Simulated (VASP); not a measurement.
# Y2InSnAu2 (P1) in VASP: single point with PBE

Aim: the single point of Y2InSnAu2 with PBE.

Everything below comes from runs of VASP 6.6.1. Logs are shortened: lines on timing, memory, paths and dates and some standing lists are left out, and cuts for length are marked.

### Step 1. The cell of the first run

The typed cell holds 6 atoms: a = 4.755 Å, b = 4.526 Å, c = 7.424 Å, α = 90.59°, β = 90.84°, γ = 60.53°.

### Step 2. Single point, PBE

INCAR reads:

```
  PREC = Accurate
  ENCUT = 400
  EDIFF = 1E-6
  ISMEAR = -1
  SIGMA = 0.05
  LREAL = F
  LASPH = T
  NELM = 120
  ALGO = Normal
  ISIF = 2
  LWAVE = F
  LCHARG = F
  GGA = PE
  NBANDS = 44
  GGA_COMPAT = F
```

KPOINTS reads:

```
Automatic mesh
0
Gamma
  4 4 2
```

POSCAR reads:

```
Y2InSnAu2
1.0
    2.4543070000      4.0727710000     -0.0347400000
   -2.2258720000      3.9408840000     -0.0235210000
   -0.0178430000     -0.0534980000      7.4233390000
In Sn Y Au
1 1 2 2
Direct
    0.6615454760      0.6494920997      0.4834620638
    0.3166047173      0.3580608708      0.9565940337
    0.9681558222     -0.0002875050      0.2499893876
    0.9715406558      0.0368271005      0.7394283802
    0.6832311862      0.6499990386      0.0740583286
    0.3321540301      0.3182941955      0.5699054871
```

Potentials or basis: VASP PAW PBE potentials, release 64 (In_d, Sn_d, Y_sv, Au).

Started as:

```
$ cat potpaw_PBE.64/In_d/POTCAR potpaw_PBE.64/Sn_d/POTCAR potpaw_PBE.64/Y_sv/POTCAR potpaw_PBE.64/Au/POTCAR > POTCAR
$ mpirun -np 1 vasp_std > vasp.out
```

OUTCAR:

```text
PREC = Accurate
   ENCUT = 400
   EDIFF = 1E-6
   ISMEAR = -1
   LREAL = F
   LASPH = T
   NELM = 120
   ISIF = 2
   GGA = PE

 ion  position               nearest neighbor table
   1  0.662  0.649  0.483-   6 2.71   6 2.73   6 2.84   5 3.04   4 3.08   3 3.09   3 3.17   3 3.34
                             4 3.35   4 3.45
   2  0.317  0.358  0.957-   5 2.78   5 2.78   6 2.87   5 2.93   4 3.10   4 3.13   4 3.17   3 3.34
                             3 3.45   3 3.60
   3  0.968  1.000  0.250-   5 2.84   5 2.88   1 3.09   1 3.17   5 3.25   1 3.34   2 3.34   2 3.45
                             6 3.57   6 3.60   2 3.60   6 3.60   4 3.64   4 3.80
   4  0.972  0.037  0.739-   6 2.90   6 2.93   1 3.08   6 3.10   2 3.10   2 3.13   2 3.17   1 3.35
                             1 3.45   5 3.46   3 3.64   5 3.70   3 3.80   5 3.83
   5  0.683  0.650  0.074-   2 2.78   2 2.78   3 2.84   3 2.88   2 2.93   1 3.04   3 3.25   4 3.46
                             4 3.70   4 3.83
   6  0.332  0.318  0.570-   1 2.71   1 2.73   1 2.84   2 2.87   4 2.90   4 2.93   4 3.10   3 3.57
                             3 3.60   3 3.60

  LATTYP: Found a triclinic cell.
 ALAT       =     4.7552385152
 B/A-ratio  =     0.9846089401
 C/A-ratio  =     1.5611316215
 COS(alpha) =     0.0050017065
 COS(beta)  =     0.0147182103
 COS(gamma) =     0.5400641227

  Lattice vectors:

 A1 = (   2.4543070000,   4.0727710000,  -0.0347400000)
 A2 = (   4.6801790000,   0.1318870000,  -0.0112190000)
 A3 = (   0.0178430000,   0.0534980000,  -7.4233390000)

Analysis of symmetry for initial positions (statically):
=====================================================================
 Subroutine PRICEL returns:
 Original cell was already a primitive cell.

 Routine SETGRP: Setting up the symmetry group for a
 triclinic supercell.

 Subroutine GETGRP returns: Found  1 space group operations
 (whereof  1 operations were pure point group operations)
 out of a pool of  2 trial point group operations.

The static configuration has the point symmetry C_1 .

Analysis of symmetry for dynamics (positions and initial velocities):
=====================================================================
 Subroutine PRICEL returns:
 Original cell was already a primitive cell.

 Routine SETGRP: Setting up the symmetry group for a
 triclinic supercell.

 Subroutine GETGRP returns: Found  1 space group operations
 (whereof  1 operations were pure point group operations)
 out of a pool of  2 trial point group operations.

The dynamic configuration has the point symmetry C_1 .
[... 103 lines left out ...]
   LREAL  =      F    real-space projection
   EDIFFG = 0.1E-04   stopping-criterion for IOM
   NSW    =      0    number of steps for IOM
   IBRION =     -1    ionic relax: 0-MD 1-quasi-New 2-CG
   NFREE  =      0    steps in history (QN), initial steepest desc. (CG)
   ISIF   =      2    stress and relaxation
   ISYM   =      2    0-nonsym 1-usesym 2-fastsym
   POTIM  = 0.5000    time-step for ionic-motion
   TEBEG  =    0.0;   TEEND  =   0.0 temperature during run
   PSTRESS=    0.0 pullay stress
   NELECT =      71.0000    total number of electrons
   NUPDOWN=      -1.0000    fix difference up-down
   EMIN   =  10.00;   EMAX   =-10.00  energy-range for DOS
   EFERMI =   0.00;   METHOD = LEGACY
   ISMEAR =    -1;   SIGMA  =   0.05  broadening in eV -4-tet -1-fermi 0-gaus
   EFERMI_NEDOS =   21; number of points for ismear=-14 and -15
   IALGO  =     38    algorithm
   IMIX   =      4    mixing-type and parameters
     AMIX     =   0.40;   BMIX     =  1.00
     AMIX_MAG =   1.60;   BMIX_MAG =  1.00
  volume/ion in A,a.u.               =      23.18       156.43
  Fermi-wavevector in a.u.,A,eV,Ry     =   1.308373  2.472466 23.290981  1.711839
  Thomas-Fermi vector in A             =   2.439044
   LORBIT       =      0    0 simple, 1 ext, 2 COOP (PROOUT), +10 PAW based schemes
   GGA     = PE    functional components
   LHFCALC =     F    Hartree Fock is set to
   AEXX    =    0.0000 exact exchange contribution
   IVDW    =     0    specifies the selected vdW correction
   LEPSILON=     F    determine dielectric tensor
   LRPA    =     F    only Hartree local field effects (RPA)
 non-spin polarized calculation
  energy-cutoff  :      400.00
  volume of cell :      139.09
 maximum number of plane-waves:      2540
 NGX is ok and might be reduce to    32
   NGX = 15   NGY = 15   NGZ = 25

 number of electron      71.0000015 magnetization

 Free energy of the ion-electron system (eV)
  ---------------------------------------------------
  ext. energy  EPLUGINS =         0.00000000
  ---------------------------------------------------
  free energy    TOTEN  =       -29.88061109 eV

  energy without entropy =      -29.84556682  energy(sigma->0) =      -29.86308896

 E-fermi :   6.7203     XC(G=0): -10.8706

 val. band max:        6.7081317110   @ k =   0.5000   0.5000   0.5000
 cond. band min:       6.7539645483   @ k =   0.2500  -0.0000   0.0000
 fundamental gap:      0.0458328373
 Fermi energy:         6.7203081633

 k-point     1 :       0.0000    0.0000    0.0000
  band No.  band energies     occupation
      1     -35.9316      2.00000
      2     -35.7902      2.00000
      3     -16.0373      2.00000
      4     -15.9408      2.00000
      5     -15.9218      2.00000
      6     -15.8455      2.00000
[... 929 lines left out ...]
     43       9.9046      0.00000
     44      10.0878      0.00000

------------------------ aborting loop because EDIFF is reached ----------------------------------------

  FORCE on cell =-STRESS in cart. coord.  units (eV):
  Direction    XX          YY          ZZ          XY          YZ          ZX
  --------------------------------------------------------------------------------------
  -------------------------------------------------------------------------------------
  Total        2.0806202      5.0463291      4.4449453     -1.5724176      0.6678992      0.6195504
  in kB       23.9670646     58.1296354     51.2021799    -18.1129807      7.6936588      7.1367199
  external PRESSURE =      44.4329600 kB  Pullay stress =       0.0000000 kB

 VOLUME and BASIS-vectors are now :
 -----------------------------------------------------------------------------
  energy-cutoff  :      400.00
  volume of cell :      139.09
      direct lattice vectors                 reciprocal lattice vectors
     2.454307000  4.072771000 -0.034740000     0.210322490  0.118801510  0.001361709
    -2.225872000  3.940884000 -0.023521000    -0.217357204  0.130985992  0.000421533
    -0.017843000 -0.053498000  7.423339000     0.000295574  0.000971003  0.134717978

 POSITION                                       TOTAL-FORCE (eV/Angst)
 -----------------------------------------------------------------------------------
      0.16932      5.22803      3.55064        -0.345679      0.258405     -0.538374
     -0.03702      2.64936      7.08170         0.467790     -0.226463      0.531029
      0.14646      7.86945      1.79861         0.718960      0.643168      0.003572
      2.28929      4.06244      5.45441         0.468702     -0.476055      0.677642
      0.22872      5.34025      0.51074        -0.710893     -0.289664     -0.193938
      0.09656      2.57666      4.21158        -0.598881      0.090610     -0.479931
 -----------------------------------------------------------------------------------
    total drift:                               -0.000208      0.000001     -0.000252

  FREE ENERGIE OF THE ION-ELECTRON SYSTEM (eV)
  ---------------------------------------------------
  free  energy   TOTEN  =       -29.8806110903 eV

  energy  without entropy=      -29.8455668224  energy(sigma->0) =      -29.86308896
```

Wall time 87 s (1 thread of Intel Xeon (Emerald Rapids), shared host); peak memory 0.27 GiB.

What came out:

| Property | Result |
| --- | --- |
| Free energy | -29.8806 eV |
| Pressure | 4.4 GPa |
| Largest force | 0.965 eV/Å |
| Band gap on the k mesh | zero (an odd number of electrons rules out a gap without spin polarisation) |

Forces on the atoms (eV/Å):
```
In  -0.346  0.258 -0.538
Sn   0.468 -0.226  0.531
Y    0.719  0.643  0.004
Y    0.469 -0.476  0.678
Au  -0.711 -0.290 -0.194
Au  -0.599  0.091 -0.480
```

Stress tensor (GPa, compression positive):
```
 2.40 -1.81  0.71
-1.81  5.81  0.77
 0.71  0.77  5.12
```

Caveat: the k points lie up to 0.42 Å⁻¹ apart, too coarse for converged energies and pressures of a metal; spin-orbit coupling is left out, which moves the levels of the heavy elements.

The gap in the log of VASP goes by the Fermi energy; the results here count the filled bands.